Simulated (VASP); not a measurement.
# Zn16Se17 (a cell with a defect) in VASP: single point with LDA

Aim: the single point of Zn16Se17 (a cell with a defect) with LDA.

Everything below comes from runs of VASP 6.6.1. Logs are shortened: lines on timing, memory, paths and dates and some standing lists are left out, and cuts for length are marked.

## Step 1: The cell of the first run

The cell holds a defect, 33 atoms: a = 9.812 Å, b = 9.812 Å, c = 9.812 Å, α = 109.47°, β = 109.47°, γ = 109.47°.

## Step 2: Single point, LDA, collinear spin

Contents of INCAR:

```
SYSTEM = Zn16Se17
  ALGO = Normal
  EDIFF = 1E-6
  ENCUT = 400
  GGA_COMPAT = .False.
  ISIF = 2
  ISMEAR = -1
  ISPIN = 2
  LASPH = .True.
  LCHARG = .False.
  LORBIT = 11
  LREAL = Auto
  LWAVE = .False.
  MAGMOM = 0.01 0 0 0 0 0 0.01 0 0.01 0.01 0 0 0 0 0 0.04 0.01 0.02 0 0 0 0 0 0.04 0 0.19 0.03 0 0 0 0 0.06 0.13
  NBANDS = 173
  NELECT = 295.0
  NELM = 200
  NUPDOWN = 1.0
  PREC = Accurate
  SIGMA = 0.01
```

Contents of KPOINTS:

```
Automatic mesh
0
Gamma
  1 1 1
  0.25 0.25 0.25
```

Contents of POSCAR:

```
Zn16Se17
1.0
   -5.6648850000      5.6648850000     -5.6648850000
    5.6648850000      5.6648850000      5.6648850000
    5.6648850000     -5.6648850000     -5.6648850000
Zn Se
16 17
Direct
    0.0302434104      0.0319175560      0.0409809406
   -0.0091184084      0.2385335247      0.7467642990
    0.0069145103      0.4979011483      0.5030759951
   -0.0043630798      0.7458154150      0.2512004882
    0.2381015728     -0.0109878464      0.7424401045
    0.2339749189      0.2341884859      0.4979154810
    0.2537167390      0.4899711680      0.2485702547
    0.2494739726      0.7503910883      0.0098029927
    0.5017989714     -0.0262903717      0.5089299437
    0.5065289867      0.2578359105      0.2327120233
    0.4906950553      0.4995212216     -0.0288580335
    0.5079287426      0.7496227992      0.7525845935
    0.7322041497     -0.0093031104      0.2523619221
    0.7483041382      0.2446277060      0.0010209788
    0.7924110276      0.5420206725      0.7872032548
    0.7348148069      0.7120675498      0.5030856290
   -0.0227706168     -0.0108860884      0.2522666780
   -0.0008368445      0.2533201165      0.0026801603
    0.0119366941      0.4980452401      0.7555407557
   -0.0076115143      0.7390159073      0.4969507615
    0.2515182906     -0.0008405369     -0.0019036499
    0.2395377675      0.2393093512      0.7454553701
    0.2554236326      0.4940707917      0.5022111101
    0.2388223022      0.7293895881      0.2472780613
    0.4948599527     -0.0048646795      0.7574790447
    0.3915465691      0.1221530185      0.4106897974
    0.4881528290      0.5002371506      0.2117452134
    0.4915496942      0.7519936562     -0.0056812994
    0.7464204586     -0.0206940526      0.5020997624
    0.7560669648      0.2471943085      0.2524968385
    0.7461050550      0.4941969028     -0.0035124473
    0.7824043308      0.7985621836      0.7964785192
    0.5879857649      0.4453221802      0.5159637146
```

Potentials or basis: VASP PAW LDA potentials, release 64 (Zn, Se).

Launch:

```bash
cat potpaw_LDA.64/Zn/POTCAR potpaw_LDA.64/Se/POTCAR > POTCAR
mpirun -np 1 vasp_std > vasp.out
```

OUTCAR:

```text
SYSTEM = Zn16Se17
   EDIFF = 1E-6
   ENCUT = 400
   ISIF = 2
   ISMEAR = -1
   ISPIN = 2
   LASPH = .True.
   LORBIT = 11
   LREAL = Auto
   NELECT = 295.0
   NELM = 200
   NUPDOWN = 1.0
   PREC = Accurate

 ion  position               nearest neighbor table
   1  0.030  0.032  0.041-  32 2.38  18 2.42  17 2.43  21 2.45
   2  0.991  0.239  0.747-  18 2.44  22 2.44  29 2.45  19 2.45
   3  0.007  0.498  0.503-  20 2.44  23 2.45  30 2.46  19 2.46
   4  0.996  0.746  0.251-  20 2.44  17 2.45  24 2.46  31 2.47
   5  0.238  0.989  0.742-  20 2.42  21 2.43  22 2.44  25 2.45
   6  0.234  0.234  0.498-  26 2.39  22 2.39  17 2.45  23 2.47
   7  0.254  0.490  0.249-  24 2.41  18 2.42  27 2.42  23 2.47
   8  0.249  0.750  0.010-  28 2.43  19 2.44  24 2.44  21 2.48
   9  0.502  0.974  0.509-  26 2.35  25 2.40  29 2.41  24 2.52
  10  0.507  0.258  0.233-  33 2.42  30 2.43  21 2.46  27 2.51  26 2.82
  11  0.491  0.500  0.971-  27 2.37  28 2.41  22 2.43  31 2.45
  12  0.508  0.750  0.753-  28 2.42  32 2.43  25 2.44  23 2.48
  13  0.732  0.991  0.252-  17 2.41  28 2.42  30 2.45  29 2.45
  14  0.748  0.245  0.001-  18 2.43  30 2.43  25 2.44  31 2.47
  15  0.792  0.542  0.787-  33 2.34  31 2.40  19 2.43  32 2.52
  16  0.735  0.712  0.503-  20 2.48  27 2.53  32 2.54  29 2.59  33 2.60
  17  0.977  0.989  0.252-  13 2.41   1 2.43   6 2.45   4 2.45
  18  0.999  0.253  0.003-   7 2.42   1 2.42  14 2.43   2 2.44
  19  0.012  0.498  0.756-  15 2.43   8 2.44   2 2.45   3 2.46
  20  0.992  0.739  0.497-   5 2.42   3 2.44   4 2.44  16 2.48
  21  0.252  0.999  0.998-   5 2.43   1 2.45  10 2.46   8 2.48
  22  0.240  0.239  0.745-   6 2.39  11 2.43   5 2.44   2 2.44
[... 9 lines left out ...]
  32  0.782  0.799  0.796-   1 2.38  12 2.43  15 2.52  16 2.54
  33  0.588  0.445  0.516-  15 2.34  10 2.42  16 2.60  26 2.69

  LATTYP: Found a body centered cubic cell.
 ALAT       =    11.3297700000

  Lattice vectors:

 A1 = (  -5.6648850000,   5.6648850000,  -5.6648850000)
 A2 = (   5.6648850000,   5.6648850000,   5.6648850000)
 A3 = (   5.6648850000,  -5.6648850000,  -5.6648850000)

Analysis of symmetry for initial positions (statically):
=====================================================================
 Subroutine PRICEL returns:
 Original cell was already a primitive cell.

 Routine SETGRP: Setting up the symmetry group for a
 body centered cubic supercell.

 Subroutine GETGRP returns: Found  1 space group operations
 (whereof  1 operations were pure point group operations)
 out of a pool of 48 trial point group operations.

The static configuration has the point symmetry C_1 .

Analysis of symmetry for dynamics (positions and initial velocities):
=====================================================================
 Subroutine PRICEL returns:
 Original cell was already a primitive cell.

 Routine SETGRP: Setting up the symmetry group for a
 body centered cubic supercell.

 Subroutine GETGRP returns: Found  1 space group operations
 (whereof  1 operations were pure point group operations)
 out of a pool of 48 trial point group operations.

The dynamic configuration has the point symmetry C_1 .

Analysis of structural, dynamic, and magnetic symmetry:
=====================================================================
 Subroutine PRICEL returns:
 Original cell was already a primitive cell.

 Routine SETGRP: Setting up the symmetry group for a
 body centered cubic supercell.

 Subroutine GETGRP returns: Found  1 space group operations
 (whereof  1 operations were pure point group operations)
 out of a pool of 48 trial point group operations.

The overall configuration has the point symmetry C_1 .

 Subroutine INISYM returns: Found  1 space group operations
 (whereof  1 operations are pure point group operations),
 and found     1 'primitive' translations

----------------------------------------------------------------------------------------

                                     Primitive cell

  volume of cell :     727.1655

  direct lattice vectors                    reciprocal lattice vectors
    -5.664885000  5.664885000 -5.664885000     0.000000000  0.088263045 -0.088263045
     5.664885000  5.664885000  5.664885000     0.088263045  0.088263045  0.000000000
     5.664885000 -5.664885000 -5.664885000     0.088263045  0.000000000 -0.088263045

  length of vectors
[... 107 lines left out ...]
   ions per type =              16  17
   NGX,Y,Z   is equivalent  to a cutoff of  10.84, 10.84, 10.84 a.u.
   NGXF,Y,Z  is equivalent  to a cutoff of  21.69, 21.69, 21.69 a.u.
 SYSTEM =  Zn16Se17
   PREC   = accura    normal or accurate (medium, high low for compatibility)
   ISTART =      0    job   : 0-new  1-cont  2-samecut
   ICHARG =      2    charge: 1-file 2-atom 10-const
   ISPIN  =      2    spin polarized calculation?
   LNONCOLLINEAR =      F non collinear calculations
   LSORBIT =      F    spin-orbit coupling
   LASPH  =      T    aspherical Exc in radial PAW
   ENCUT  =  400.0 eV  29.40 Ry    5.42 a.u.  16.00 16.00 16.00*2*pi/ulx,y,z
   NELM   =    200;   NELMIN=  2; NELMDL= -5     # of ELM steps
   EDIFF  = 0.1E-05   stopping-criterion for ELM
   LREAL  =      T    real-space projection
   EDIFFG = 0.1E-04   stopping-criterion for IOM
   NSW    =      0    number of steps for IOM
   IBRION =     -1    ionic relax: 0-MD 1-quasi-New 2-CG
   NFREE  =      0    steps in history (QN), initial steepest desc. (CG)
   ISIF   =      2    stress and relaxation
   ISYM   =      2    0-nonsym 1-usesym 2-fastsym
   POTIM  = 0.5000    time-step for ionic-motion
   TEBEG  =    0.0;   TEEND  =   0.0 temperature during run
   PSTRESS=    0.0 pullay stress
   NELECT =     295.0000    total number of electrons
   NUPDOWN=       1.0000    fix difference up-down
   EMIN   =  10.00;   EMAX   =-10.00  energy-range for DOS
   EFERMI =   0.00;   METHOD = LEGACY
   ISMEAR =    -1;   SIGMA  =   0.01  broadening in eV -4-tet -1-fermi 0-gaus
   EFERMI_NEDOS =   21; number of points for ismear=-14 and -15
   IALGO  =     38    algorithm
   IMIX   =      4    mixing-type and parameters
     AMIX     =   0.40;   BMIX     =  1.00
     AMIX_MAG =   1.60;   BMIX_MAG =  1.00
  volume/ion in A,a.u.               =      22.04       148.70
  Fermi-wavevector in a.u.,A,eV,Ry     =   1.211912  2.290182 19.983293  1.468731
  Thomas-Fermi vector in A             =   2.347413
   LORBIT       =     11    0 simple, 1 ext, 2 COOP (PROOUT), +10 PAW based schemes
   GGA     = CA    functional components
   LHFCALC =     F    Hartree Fock is set to
   AEXX    =    0.0000 exact exchange contribution
   IVDW    =     0    specifies the selected vdW correction
   LEPSILON=     F    determine dielectric tensor
   LRPA    =     F    only Hartree local field effects (RPA)
 spin polarized calculation
  energy-cutoff  :      400.00
  volume of cell :      727.17
 maximum number of plane-waves:     13172
 NGX is ok and might be reduce to    64
   NGX = 31   NGY = 31   NGZ = 31

 number of electron     295.0000032 magnetization       1.0000235

 Free energy of the ion-electron system (eV)
  ---------------------------------------------------
  ext. energy  EPLUGINS =         0.00000000
  ---------------------------------------------------
  free energy    TOTEN  =      -115.15370177 eV

  energy without entropy =     -115.15370177  energy(sigma->0) =     -115.15370177

 E-fermi :   2.2932     XC(G=0):  -9.8791

 val. band max:        3.3449210099   @ k =   0.2500   0.2500   0.2500
 cond. band min:       3.5480284346   @ k =   0.2500   0.2500   0.2500
 fundamental gap:      0.2031074247
 Fermi energy:         3.6092878778

 spin component 1

 k-point     1 :       0.2500    0.2500    0.2500
  band No.  band energies     occupation
      1     -11.4515      1.00000
      2     -11.2913      1.00000
      3     -11.2635      1.00000
      4     -11.2536      1.00000
      5     -10.7796      1.00000
      6     -10.7362      1.00000
[... 151 lines left out ...]
    158       5.2910      0.00000
    159       5.3659      0.00000
 Fermi energy:         2.2931819133

 spin component 2

 k-point     1 :       0.2500    0.2500    0.2500
  band No.  band energies     occupation
      1     -11.3680      1.00000
      2     -11.2795      1.00000
      3     -11.2506      1.00000
      4     -11.2366      1.00000
      5     -10.7512      1.00000
      6     -10.7293      1.00000
[... 151 lines left out ...]
    158       5.3046      0.00000
    159       5.3828      0.00000
 [bands above 159 left out]

------------------------ aborting loop because EDIFF is reached ----------------------------------------

  FORCE on cell =-STRESS in cart. coord.  units (eV):
  Direction    XX          YY          ZZ          XY          YZ          ZX
  --------------------------------------------------------------------------------------
  -------------------------------------------------------------------------------------
  Total        5.0732125      4.4709324      6.5440499      1.7124862     -0.2517419     -2.9847255
  in kB       11.1779033      9.8508884     14.4186267      3.7731527     -0.5546676     -6.5763012
  external PRESSURE =      11.8158061 kB  Pullay stress =       0.0000000 kB

 VOLUME and BASIS-vectors are now :
 -----------------------------------------------------------------------------
  energy-cutoff  :      400.00
  volume of cell :      727.17
      direct lattice vectors                 reciprocal lattice vectors
    -5.664885000  5.664885000 -5.664885000     0.000000000  0.088263045 -0.088263045
     5.664885000  5.664885000  5.664885000     0.088263045  0.088263045  0.000000000
     5.664885000 -5.664885000 -5.664885000     0.088263045  0.000000000 -0.088263045

 POSITION                                       TOTAL-FORCE (eV/Angst)
 -----------------------------------------------------------------------------------
      0.24164      0.11998     -0.22267        -0.054464     -0.067114      0.109493
     -0.03163      2.73416     -8.49230         0.010222      0.027483     -0.036927
      5.63125      0.00985     -0.06848         0.018174     -0.001681      0.013114
      0.00781      8.44211     -2.83823         0.009923     -0.025690     -0.006024
      8.45966      2.74562      0.04798        -0.000298      0.001451     -0.011891
      2.82184     -0.16854     -2.81942        -0.074325     -0.061438     -0.007281
[... 25 lines left out ...]
      4.60349      4.44403     -4.42043        -0.053019     -0.069563     -0.012129
      2.11470      2.93070     -3.73105        -0.043666      0.068524     -0.045474
 -----------------------------------------------------------------------------------
    total drift:                               -0.025625     -0.006696     -0.022394

  FREE ENERGIE OF THE ION-ELECTRON SYSTEM (eV)
  ---------------------------------------------------
  free  energy   TOTEN  =      -115.1537017701 eV

  energy  without entropy=     -115.1537017701  energy(sigma->0) =     -115.15370177

 total charge

# of ion       s       p       d       tot
------------------------------------------
    1        0.562   0.491   9.790  10.843
    2        0.545   0.465   9.787  10.797
    3        0.546   0.463   9.785  10.794
    4        0.546   0.455   9.786  10.786
    5        0.550   0.475   9.786  10.812
    6        0.559   0.483   9.793  10.834
[... 25 lines left out ...]
   32        1.457   2.415   0.038   3.910
   33        1.492   2.354   0.053   3.899
--------------------------------------------------
tot         33.477  48.759 157.211 239.447

 magnetization (x)

# of ion       s       p       d       tot
------------------------------------------
    1        0.005   0.009   0.003   0.017
    2       -0.000   0.000   0.000   0.000
    3        0.000   0.000   0.000   0.000
    4        0.000   0.000   0.001   0.001
    5        0.002   0.001   0.000   0.003
    6        0.001   0.002   0.002   0.005
[... 25 lines left out ...]
   32        0.007   0.053   0.003   0.063
   33        0.006   0.126   0.008   0.140
--------------------------------------------------
tot          0.088   0.509   0.051   0.648
```

It took 10 min on 1 thread of Intel Xeon 8259CL, shared host; peak memory 0.52 GiB.

Results:

```yaml
Free_energy: -115.1537 eV
Largest_force: 0.139 eV/Å
Net_moment: 1.00 μB per cell
Site_moments: Zn +0.02, +0.00, +0.01, +0.05 (each value once); Se +0.01, +0.02, +0.00, +0.04, +0.20, +0.03, -0.00, +0.06, +0.14 (each value once) μB
Valence_electrons_inside_the_program's_atomic_spheres: Zn 10.84, 10.80, 10.79, 10.81, 10.83, 10.85, 10.82, 10.75 (each value once); Se 3.92, 3.91, 3.90, 3.88, 3.89, 3.93 (each value once)
```

Forces in eV/Å, atoms in the order of the input:
```
Zn  -0.054 -0.067  0.109
Zn   0.010  0.027 -0.037
Zn   0.018 -0.002  0.013
Zn   0.010 -0.026 -0.006
Zn   0.000  0.001 -0.012
Zn  -0.074 -0.061 -0.007
Zn  -0.020  0.022  0.075
Zn  -0.059 -0.008  0.007
Zn   0.030 -0.026  0.088
Zn   0.062  0.019 -0.032
Zn   0.065 -0.075 -0.049
Zn   0.082  0.017 -0.003
Zn  -0.049  0.042 -0.005
Zn  -0.015 -0.012 -0.015
Zn  -0.029  0.030  0.087
Zn  -0.046 -0.019 -0.023
Se  -0.011  0.102 -0.061
Se   0.005 -0.005 -0.052
Se   0.064  0.009  0.013
Se  -0.011 -0.009 -0.039
Se   0.044  0.011 -0.012
Se   0.002  0.040  0.029
Se  -0.022  0.013 -0.023
Se   0.022  0.047  0.009
Se  -0.062  0.008 -0.006
Se   0.083 -0.037 -0.014
Se   0.001 -0.076 -0.048
Se  -0.022 -0.004 -0.033
Se   0.060 -0.003  0.048
Se  -0.004 -0.017  0.042
Se   0.018  0.060  0.014
Se  -0.053 -0.070 -0.012
Se  -0.044  0.069 -0.045
```

Caveat: the k points lie up to 0.78 Å⁻¹ apart; the cell carries a net charge on a neutralising background, which shifts energy and pressure; the cell is charged against a uniform background, so pressure and absolute levels hang on convention; the total moment is fixed, so each spin has its own Fermi level and the state may be an excited one.
